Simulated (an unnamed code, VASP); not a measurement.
**Cu: VASP beside the unnamed code**

```
Cu
1.0
     0.00000    1.78182    1.78182
     1.78182    0.00000    1.78182
     1.78182    1.78182    0.00000
Cu
1
Cartesian
  0.0000 0.0000 0.0000
```

Alike in both runs: functional PBEsol; k mesh 20 × 20 × 20; occupations methfessel-paxton of order 1, width 0.1 eV; no spin polarisation.

The unnamed code relaxed the structure, and its values are those at the end. VASP's run is a single point on that final structure, the one shown.

|  | VASP | unnamed code |
| --- | --- | --- |
| version | VASP 6.6.1 | unnamed code |
| potentials or method | VASP PAW PBE potentials, release 64 (Cu) | scalar-relativistic, plane waves, PAW |
| plane-wave cutoff (eV) | 520 | 420 |
| valence electrons in the cell | 11 | 19 |

|  | VASP | unnamed code | unnamed code less VASP |
| --- | --- | --- | --- |
| gap on the k mesh at the Fermi level (eV) | none | none | - |
| pressure (GPa) | 0.7 | 0.0 | -0.65 |

VASP's potentials were made for PBE, not for PBEsol. A gap of «none» marks a metal or a gap that the smearing closes. VASP's potentials hold 11 valence electrons a cell and the unnamed code's 19, so a difference there can come from the potentials and not from the codes.

Run times:

|  | VASP | unnamed code |
| --- | --- | --- |
| wall time | not given | 3.3 s |
| run on | 1 core | 8 threads |
| processor | Intel Xeon 6975P-C (Granite Rapids) | Intel Xeon 6975P-C (Granite Rapids) |
| launch command | `mpirun -np 1 vasp_std > vasp.out` | `dft run input.yaml --threads 8 --pin off --max-ram 24576MiB --backend cpu --events-out ev --progress --plain --runs-dir out` |

Each run was timed once on a host shared with other jobs, which can slow it. The unnamed code's time covers its whole relaxation, of 7 steps. The unnamed code was a development build.
